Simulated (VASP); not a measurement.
# Ti3Al4Ni (P4/mmm) in VASP: further runs

The runs below take Ti3Al4Ni through single point, with PBE.

Program: VASP 6.6.1. These are calculated values, not measurements. Logs are shortened: lines on timing, memory, paths and dates and some standing lists are left out, and cuts for length are marked.

### Step 1. The cell of the first run

The structure is tetragonal, space group P4/mmm (No. 123). Conventional cell: a = 2.837 Å, b = 2.837 Å, c = 15.102 Å, α = 90.00°, β = 90.00°, γ = 90.00°. Ti (site symmetry 4/mmm) has 4 Ti at 2.84 Å and 8 Al at 2.86 Å within 3.7 Å. Within 3.7 Å of Ti (site symmetry 4mm) lie 8 Al at 2.83 to 2.86 Å and 4 Ti at 2.84 Å and 1 Ni at 3.48 Å. Al (site symmetry 4mm) has 4 Al at 2.84 Å and 8 Ti at 2.86 Å within 3.7 Å. Within 3.3 Å of Al (site symmetry 4mm) lie 4 Ni at 2.50 Å and 4 Ti at 2.83 Å and 5 Al at 2.84 to 2.97 Å. Ni (site symmetry 4/mmm) has 8 Al at 2.50 Å and 4 Ni at 2.84 Å within 3.3 Å.

### Step 2. Single point, PBE

INCAR

```
SYSTEM = Ti3Al4Ni
ALGO = Fast
EDIFF = 1E-6
ENCUT = 520
GGA = PE
ISIF = 2
ISMEAR = 0
LASPH = .True.
LCHARG = .False.
LREAL = .False.
LWAVE = .False.
NBANDS = 39
NELM = 100
PREC = Accurate
SIGMA = 0.2
```

KPOINTS

```
k-points
0
Gamma
  8 8 2
  0 0 0
```

POSCAR

```
Ti3Al4Ni
1.0
    2.8366896334      0.0000000000      0.0000000000
    0.0000000000      2.8366896334      0.0000000000
    0.0000000000      0.0000000000     15.1015255955
Ti Al Ni
3 4 1
Direct
    0.0000000000      0.0000000000      0.0000000000
    0.0000000000      0.0000000000      0.2692643838
    0.0000000000      0.0000000000      0.7307356162
    0.5000000000      0.5000000000      0.1346545635
    0.5000000000      0.5000000000      0.4016476862
    0.5000000000      0.5000000000      0.5983523138
    0.5000000000      0.5000000000      0.8653454365
    0.0000000000      0.0000000000      0.5000000000
```

Potentials or basis: VASP PAW PBE potentials, release 64 (Ti_sv, Al, Ni).

On the command line:

```
> cat potpaw_PBE.64/Ti_sv/POTCAR potpaw_PBE.64/Al/POTCAR potpaw_PBE.64/Ni/POTCAR > POTCAR
> mpirun -np 1 vasp_std > vasp.out
```

OUTCAR:

```text
SYSTEM = Ti3Al4Ni
   EDIFF = 1E-6
   ENCUT = 520
   GGA = PE
   ISIF = 2
   ISMEAR = 0
   LASPH = .True.
   LREAL = .False.
   NELM = 100
   PREC = Accurate

 ion  position               nearest neighbor table
   1  0.000  0.000  0.000-   4 2.86   7 2.86   4 2.86   7 2.86   4 2.86   7 2.86   4 2.86   7 2.86

   2  0.000  0.000  0.269-   5 2.83   5 2.83   5 2.83   5 2.83   4 2.86   4 2.86   4 2.86   4 2.86

   3  0.000  0.000  0.731-   6 2.83   6 2.83   6 2.83   6 2.83   7 2.86   7 2.86   7 2.86   7 2.86

   4  0.500  0.500  0.135-   2 2.86   2 2.86   2 2.86   2 2.86   1 2.86   1 2.86   1 2.86   1 2.86

   5  0.500  0.500  0.402-   8 2.50   8 2.50   8 2.50   8 2.50   2 2.83   2 2.83   2 2.83   2 2.83
                             6 2.97
   6  0.500  0.500  0.598-   8 2.50   8 2.50   8 2.50   8 2.50   3 2.83   3 2.83   3 2.83   3 2.83
                             5 2.97
   7  0.500  0.500  0.865-   3 2.86   3 2.86   3 2.86   3 2.86   1 2.86   1 2.86   1 2.86   1 2.86

   8  0.000  0.000  0.500-   5 2.50   6 2.50   5 2.50   6 2.50   5 2.50   6 2.50   5 2.50   6 2.50

  LATTYP: Found a simple tetragonal cell.
 ALAT       =     2.8366896334
 C/A-ratio  =     5.3236439467

  Lattice vectors:

 A1 = (   2.8366896334,   0.0000000000,   0.0000000000)
 A2 = (   0.0000000000,   2.8366896334,   0.0000000000)
 A3 = (   0.0000000000,   0.0000000000,  15.1015255955)

Analysis of symmetry for initial positions (statically):
=====================================================================
 Subroutine PRICEL returns:
 Original cell was already a primitive cell.

 Routine SETGRP: Setting up the symmetry group for a
 simple tetragonal supercell.

 Subroutine GETGRP returns: Found 16 space group operations
 (whereof 16 operations were pure point group operations)
 out of a pool of 16 trial point group operations.

The static configuration has the point symmetry D_4h.

Analysis of symmetry for dynamics (positions and initial velocities):
=====================================================================
 Subroutine PRICEL returns:
 Original cell was already a primitive cell.

 Routine SETGRP: Setting up the symmetry group for a
 simple tetragonal supercell.

 Subroutine GETGRP returns: Found 16 space group operations
 (whereof 16 operations were pure point group operations)
 out of a pool of 16 trial point group operations.

The dynamic configuration has the point symmetry D_4h.

 Subroutine INISYM returns: Found 16 space group operations
 (whereof 16 operations are pure point group operations),
 and found     1 'primitive' translations

----------------------------------------------------------------------------------------

                                     Primitive cell

  volume of cell :     121.5191

  direct lattice vectors                    reciprocal lattice vectors
     2.836689633  0.000000000  0.000000000     0.352523585  0.000000000  0.000000000
     0.000000000  2.836689633  0.000000000     0.000000000  0.352523585  0.000000000
     0.000000000  0.000000000 15.101525596     0.000000000  0.000000000  0.066218475

  length of vectors
     2.836689633  2.836689633 15.101525596     0.352523585  0.352523585  0.066218475

  position of ions in fractional coordinates (direct lattice)
     0.000000000  0.000000000  0.000000000
     0.000000000  0.000000000  0.269264384
     0.000000000  0.000000000  0.730735616
     0.500000000  0.500000000  0.134654563
     0.500000000  0.500000000  0.401647686
     0.500000000  0.500000000  0.598352314
     0.500000000  0.500000000  0.865345437
     0.000000000  0.000000000  0.500000000

  ion indices of the primitive-cell ions
   primitive index   ion index
                 1           1
                 2           2
                 3           3
                 4           4
                 5           5
                 6           6
                 7           7
                 8           8

----------------------------------------------------------------------------------------

 KPOINTS: k-points

Automatic generation of k-mesh.
 Grid dimensions read from file:
 generate k-points for:    8    8    2

 Generating k-lattice:

  Cartesian coordinates                     Fractional coordinates (reciprocal lattice)
     0.044065448  0.000000000  0.000000000     0.125000000  0.000000000  0.000000000
     0.000000000  0.044065448  0.000000000     0.000000000  0.125000000  0.000000000
     0.000000000  0.000000000  0.033109238     0.000000000  0.000000000  0.500000000

  Length of vectors
     0.044065448  0.044065448  0.033109238

  Shift w.r.t. Gamma in fractional coordinates (k-lattice)
     0.000000000  0.000000000  0.000000000

 Subroutine IBZKPT returns following result:
 ===========================================

 Found     30 irreducible k-points:

 Following reciprocal coordinates:
            Coordinates               Weight
  0.000000  0.000000  0.000000      1.000000
  0.125000  0.000000  0.000000      4.000000
  0.250000  0.000000  0.000000      4.000000
  0.375000  0.000000  0.000000      4.000000
  0.500000  0.000000  0.000000      2.000000
  0.125000  0.125000  0.000000      4.000000
[... 16 lines left out ...]
  0.375000  0.125000  0.500000      8.000000
  0.500000  0.125000  0.500000      4.000000
 [... further k-points ...]
   k-points           NKPTS =     30   k-points in BZ     NKDIM =     30   number of bands    NBANDS=     39
   number of dos      NEDOS =    301   number of ions     NIONS =      8
   total plane-waves  NPLWV =  64512
   dimension x,y,z NGX =    24 NGY =   24 NGZ =  112
   dimension x,y,z NGXF=    48 NGYF=   48 NGZF=  224
   ions per type =               3   4   1
   NGX,Y,Z   is equivalent  to a cutoff of  14.07, 14.07, 12.33 a.u.
   NGXF,Y,Z  is equivalent  to a cutoff of  28.13, 28.13, 24.66 a.u.
 SYSTEM =  Ti3Al4Ni
   PREC   = accura    normal or accurate (medium, high low for compatibility)
   ISTART =      0    job   : 0-new  1-cont  2-samecut
   ICHARG =      2    charge: 1-file 2-atom 10-const
   ISPIN  =      1    spin polarized calculation?
   LNONCOLLINEAR =      F non collinear calculations
   LSORBIT =      F    spin-orbit coupling
   LASPH  =      T    aspherical Exc in radial PAW
   ENCUT  =  520.0 eV  38.22 Ry    6.18 a.u.   5.27  5.27 28.08*2*pi/ulx,y,z
   NELM   =    100;   NELMIN=  2; NELMDL= -5     # of ELM steps
   EDIFF  = 0.1E-05   stopping-criterion for ELM
   LREAL  =      F    real-space projection
   EDIFFG = 0.1E-04   stopping-criterion for IOM
   NSW    =      0    number of steps for IOM
   IBRION =     -1    ionic relax: 0-MD 1-quasi-New 2-CG
   NFREE  =      0    steps in history (QN), initial steepest desc. (CG)
   ISIF   =      2    stress and relaxation
   ISYM   =      2    0-nonsym 1-usesym 2-fastsym
   POTIM  = 0.5000    time-step for ionic-motion
   TEBEG  =    0.0;   TEEND  =   0.0 temperature during run
   PSTRESS=    0.0 pullay stress
   NELECT =      58.0000    total number of electrons
   NUPDOWN=      -1.0000    fix difference up-down
   EMIN   =  10.00;   EMAX   =-10.00  energy-range for DOS
   EFERMI =   0.00;   METHOD = LEGACY
   ISMEAR =     0;   SIGMA  =   0.20  broadening in eV -4-tet -1-fermi 0-gaus
   EFERMI_NEDOS =   21; number of points for ismear=-14 and -15
   IALGO  =     68    algorithm
   IMIX   =      4    mixing-type and parameters
     AMIX     =   0.40;   BMIX     =  1.00
     AMIX_MAG =   1.60;   BMIX_MAG =  1.00
  volume/ion in A,a.u.               =      15.19       102.51
  Fermi-wavevector in a.u.,A,eV,Ry     =   1.279389  2.417695 22.270515  1.636837
  Thomas-Fermi vector in A             =   2.411877
   LORBIT       =      0    0 simple, 1 ext, 2 COOP (PROOUT), +10 PAW based schemes
   GGA     = PE    functional components
   LHFCALC =     F    Hartree Fock is set to
   AEXX    =    0.0000 exact exchange contribution
   IVDW    =     0    specifies the selected vdW correction
   LEPSILON=     F    determine dielectric tensor
   LRPA    =     F    only Hartree local field effects (RPA)
 non-spin polarized calculation
 RMM-DIIS sequential band-by-band and
 Gauss-broadening in eV      SIGMA  =   0.20
  energy-cutoff  :      520.00
  volume of cell :      121.52
 maximum number of plane-waves:      3296
 NGX is ok and might be reduce to    24

 number of electron      57.9999991 magnetization

 Free energy of the ion-electron system (eV)
  ---------------------------------------------------
  ext. energy  EPLUGINS =         0.00000000
  ---------------------------------------------------
  free energy    TOTEN  =       -47.84610655 eV

  energy without entropy =      -47.73661768  energy(sigma->0) =      -47.79136211

 E-fermi :   8.6361     XC(G=0): -11.2265

 val. band max:        8.6318248927   @ k =   0.2500   0.2500   0.5000
 cond. band min:       8.6427446897   @ k =   0.2500   0.2500   0.0000
 fundamental gap:      0.0109197970
 Fermi energy:         8.6361171608

 k-point     1 :       0.0000    0.0000    0.0000
  band No.  band energies     occupation
      1     -48.0050      2.00000
      2     -47.9890      2.00000
      3     -47.9890      2.00000
      4     -24.4042      2.00000
      5     -24.3943      2.00000
      6     -24.3907      2.00000
[... 31 lines left out ...]
     38      11.8887      0.00000
     39      11.9011      0.00000

 k-point     2 :       0.1250    0.0000    0.0000
  band No.  band energies     occupation
      1     -47.9970      2.00000
      2     -47.9810      2.00000
      3     -47.9810      2.00000
      4     -24.3957      2.00000
      5     -24.3859      2.00000
      6     -24.3825      2.00000
[... 913 lines left out ...]
     38      10.7714      0.00000
     39      11.0506      0.00000

 k-point    24 :       0.5000    0.1250    0.5000
  band No.  band energies     occupation
      1     -47.9424      2.00000
      2     -47.9263      2.00000
      3     -47.9263      2.00000
      4     -24.4167      2.00000
      5     -24.3999      2.00000
      6     -24.3998      2.00000
[... 31 lines left out ...]
     38      10.9501      0.00000
     39      11.1656      0.00000

 [... further k-points ...]

------------------------ aborting loop because EDIFF is reached ----------------------------------------

  FORCE on cell =-STRESS in cart. coord.  units (eV):
  Direction    XX          YY          ZZ          XY          YZ          ZX
  --------------------------------------------------------------------------------------
  -------------------------------------------------------------------------------------
  Total        0.0445485      0.0445485     -0.1758556      0.0000000      0.0000000      0.0000000
  in kB        0.5873531      0.5873531     -2.3185811      0.0000000      0.0000000      0.0000000
  external PRESSURE =      -0.3812916 kB  Pullay stress =       0.0000000 kB

 VOLUME and BASIS-vectors are now :
 -----------------------------------------------------------------------------
  energy-cutoff  :      520.00
  volume of cell :      121.52
      direct lattice vectors                 reciprocal lattice vectors
     2.836689633  0.000000000  0.000000000     0.352523585  0.000000000  0.000000000
     0.000000000  2.836689633  0.000000000     0.000000000  0.352523585  0.000000000
     0.000000000  0.000000000 15.101525596     0.000000000  0.000000000  0.066218475

 POSITION                                       TOTAL-FORCE (eV/Angst)
 -----------------------------------------------------------------------------------
      0.00000      0.00000      0.00000        -0.000000     -0.000000      0.000000
      0.00000      0.00000      4.06630         0.000000     -0.000000     -0.054412
      0.00000      0.00000     11.03522        -0.000000      0.000000      0.054412
      1.41834      1.41834      2.03349         0.000000      0.000000     -0.000738
      1.41834      1.41834      6.06549        -0.000000      0.000000      0.016646
      1.41834      1.41834      9.03603        -0.000000     -0.000000     -0.016646
      1.41834      1.41834     13.06804        -0.000000      0.000000      0.000738
      0.00000      0.00000      7.55076        -0.000000     -0.000000      0.000000
 -----------------------------------------------------------------------------------
    total drift:                                0.000000      0.000000      0.000000

  FREE ENERGIE OF THE ION-ELECTRON SYSTEM (eV)
  ---------------------------------------------------
  free  energy   TOTEN  =       -47.8461065451 eV

  energy  without entropy=      -47.7366176768  energy(sigma->0) =      -47.79136211
```

It took 6.4 min on 1 thread of Intel Xeon 8259CL, shared host; peak memory 0.32 GiB.

What came out:

* Free energy: -47.8461 eV
* Pressure: 0.0 GPa
* Largest force: 0.054 eV/Å
* Band gap on the k mesh: zero (bands 29 and 30 overlap by 1.00 eV)

Forces in eV/Å, atoms in the order of the input:
```
Ti   0.000  0.000  0.000
Ti   0.000  0.000 -0.054
Ti   0.000  0.000  0.054
Al   0.000  0.000 -0.001
Al   0.000  0.000  0.017
Al   0.000  0.000 -0.017
Al   0.000  0.000  0.001
Ni   0.000  0.000  0.000
```

Levels at points of the mesh, in eV from the Fermi level:
| k point | band 27 | band 28 | band 29 | band 30 | band 31 | band 32 |
| --- | --- | --- | --- | --- | --- | --- |
| (0.00, 0.00, 0.00) | -0.69 | -0.36 | 0.03 | 0.57 | 1.55 | 1.81 |
| (0.50, 0.00, 0.00) | -1.27 | -1.21 | -0.55 | -0.42 | -0.28 | 1.41 |
| (0.50, 0.50, 0.00) | -0.54 | -0.54 | -0.14 | 0.21 | 1.22 | 1.22 |
| (0.00, 0.00, 0.50) | -0.69 | -0.64 | 0.27 | 0.49 | 1.55 | 1.80 |
| (0.50, 0.00, 0.50) | -1.29 | -0.90 | -0.82 | -0.39 | -0.28 | 1.71 |
| (0.50, 0.50, 0.50) | -0.26 | 0.13 | 0.13 | 0.30 | 0.30 | 0.49 |

### Step 3. Single point, PBE

INCAR

```
ALGO = Normal ; EDIFF = 1E-6
ENCUT = 550 ; GGA = PE
GGA_COMPAT = False ; ISIF = 2
ISMEAR = -1 ; KPAR = 8
LASPH = True ; LCHARG = True
LREAL = False ; LVHAR = True
LWAVE = False ; NBANDS = 39
NELM = 120 ; PREC = Accurate
SIGMA = 0.15
```

KPOINTS

```
k-points
0
Gamma
  14 14 4
```

POSCAR

```
Ti3Al4Ni
1.0
    2.8393269306      0.0000000000      0.0000000000
    0.0000000000      2.8393269306      0.0000000000
    0.0000000000      0.0000000000     15.1013040441
Ti Al Ni
3 4 1
Direct
    0.0000000000      0.0000000000      0.0000000000
    0.0000000000      0.0000000000      0.2688679914
    0.0000000000      0.0000000000      0.7311320086
    0.5000000000      0.5000000000      0.1344462612
    0.5000000000      0.5000000000      0.4016242108
    0.5000000000      0.5000000000      0.5983757892
    0.5000000000      0.5000000000      0.8655537388
    0.0000000000      0.0000000000      0.5000000000
```

Potentials or basis: VASP PAW PBE potentials, release 64 (Ti_sv, Al, Ni).

On the command line:

```
> cat potpaw_PBE.64/Ti_sv/POTCAR potpaw_PBE.64/Al/POTCAR potpaw_PBE.64/Ni/POTCAR > POTCAR
> mpirun -np 8 vasp_std > vasp.out
```

Run time: 3.2 min. Hardware: 8 MPI ranks of Intel Xeon Platinum 8259CL at 2.50GHz (Skylake/Cascade Lake), shared host; peak memory 0.63 GiB.

The run converged. Its results:

| Quantity | Value |
| --- | --- |
| Free energy | -47.9968 eV |
| Pressure | 0.0 GPa |
| Band gap on the k mesh | zero (bands 29 and 30 overlap by 0.93 eV) |

Forces on the atoms (eV/Å):
```
Ti   0.000  0.000  0.000
Ti   0.000  0.000  0.000
Ti   0.000  0.000  0.000
Al   0.000  0.000  0.001
Al   0.000  0.000  0.002
Al   0.000  0.000 -0.002
Al   0.000  0.000 -0.001
Ni   0.000  0.000  0.000
```

Levels at points of the mesh, in eV from the Fermi level:
```csv
k point,band 27,band 28,band 29,band 30,band 31,band 32
"(0.00, 0.00, 0.00)",-0.72,-0.39,0.01,0.55,1.51,1.77
"(0.50, 0.00, 0.00)",-1.32,-1.24,-0.58,-0.45,-0.32,1.38
"(0.50, 0.50, 0.00)",-0.57,-0.57,-0.18,0.18,1.19,1.19
"(0.00, 0.00, 0.50)",-0.73,-0.67,0.25,0.47,1.51,1.76
"(0.50, 0.00, 0.50)",-1.33,-0.92,-0.86,-0.42,-0.31,1.67
"(0.50, 0.50, 0.50)",-0.30,0.10,0.10,0.27,0.27,0.46
```

Spin polarisation is off, so any magnetic state and its effect on volume and gap are missing.
